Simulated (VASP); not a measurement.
TiSeS:

```
Ti Se S
1.0
     3.41664    0.00000    0.00000
    -1.70832    2.95890    0.00000
     0.00000    0.00000    5.74846
Ti Se S
1 1 1
Direct
  0.33333 0.66667 0.98479
  0.66667 0.33333 0.26721
  0.00000 0.00000 0.74800
```

```yaml
Program: VASP 6.6.1
Task: relaxation of cell and atoms
Functional: LDA
Potentials_or_basis: VASP PAW LDA potentials, release 64 (Ti_sv, Se, S)
Cutoff: 600 eV
k_mesh: 15 × 15 × 8
Occupations: gaussian, width 0.1 eV
Spin: no spin polarisation
```

At the start: pressure -3.2 GPa; volume 19.37 Å³/atom.

Problem. Where does the relaxation end?

Solution. Over 15 steps the energy falls by 6.5 meV/atom and the volume is 18.66 Å³/atom (-3.7 %); space group P3m1 (No. 156, to 0.05 Å).

Step by step:
| step | energy change (eV) | largest force (eV/Å) | pressure (GPa) | volume (Å³) |
| --- | --- | --- | --- | --- |
| 1 | 0.0000 | 0.2974 | -3.17 | 58.11 |
| 2 | 0.0030 | 0.5201 | 3.58 | 54.94 |
| 3 | -0.0180 | 0.0801 | -0.12 | 56.56 |
| 4 | -0.0180 | 0.0881 | -0.05 | 56.53 |
| 5 | -0.0187 | 0.0583 | -0.03 | 56.39 |
| 6 | -0.0191 | 0.0233 | 0.02 | 56.23 |
| 7 | -0.0191 | 0.0057 | -0.09 | 56.24 |
| 8 | -0.0192 | 0.0122 | -0.20 | 56.25 |
| 9 | -0.0192 | 0.0118 | -0.19 | 56.23 |
| 10 | -0.0193 | 0.0103 | -0.16 | 56.17 |
| 11 | -0.0194 | 0.0119 | -0.08 | 56.05 |
| 12 | -0.0194 | 0.0137 | -0.05 | 56.01 |
| 13 | -0.0194 | 0.0079 | -0.01 | 55.99 |
| 14 | -0.0194 | 0.0080 | 0.02 | 55.97 |
| 15 | -0.0194 | 0.0036 | 0.00 | 55.98 |

Final structure:
```
Ti Se S
1.0
     3.37377    0.00000    0.00000
    -1.68689    2.92177    0.00000
     0.00000    0.00000    5.67880
Ti Se S
1 1 1
Direct
  0.33333 0.66667 0.98503
  0.66667 0.33333 0.26855
  0.00000 0.00000 0.74642
```

Cost: the LDA cell relaxation behind this (3 atoms in its input) took 34 min of wall time on one MPI rank of AMD EPYC 7R43 (Zen 3). The command was `mpirun -np 1 vasp_std > vasp.out`. The host was shared, so the time is rough.
